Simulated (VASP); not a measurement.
CdS, 4 atoms in the cell. The typed cell holds 4 atoms: a = 4.207 Å, b = 4.200 Å, c = 6.795 Å, α = 90.50°, β = 89.66°, γ = 119.89°. The cell was generated, and may not be a known phase.

```yaml
Program: VASP 6.6.1
Task: single point
Functional: PBE
Potentials_or_basis: VASP PAW PBE potentials, release 64 (Cd, S)
Cutoff: 520 eV
k_mesh: 4 × 4 × 4
Occupations: gaussian, width 0.1 eV
Spin: no spin polarisation
Dipole_correction: no
Further_INCAR_settings: ALGO = Normal; EDIFF = 1e-06; NBANDS = 26
```

Potentials or basis: VASP PAW PBE potentials, release 64 (Cd, S).

Launch:

```sh
$ cat potpaw_PBE.64/Cd/POTCAR potpaw_PBE.64/S/POTCAR > POTCAR
$ mpirun -np 1 vasp_std > vasp.out
```

Hardware: 1 thread of Intel(R) Xeon(R) Platinum 8259CL CPU @ 2.50GHz (Skylake/Cascade Lake), with other jobs on the host.

Problem. How long does it take, and how much memory?

Solution. Wall time 73 s on 1 thread of Intel(R) Xeon(R) Platinum 8259CL CPU @ 2.50GHz (Skylake/Cascade Lake), on a shared host, peak memory 0.26 GiB. Counts: scf iterations 14, k points 36.
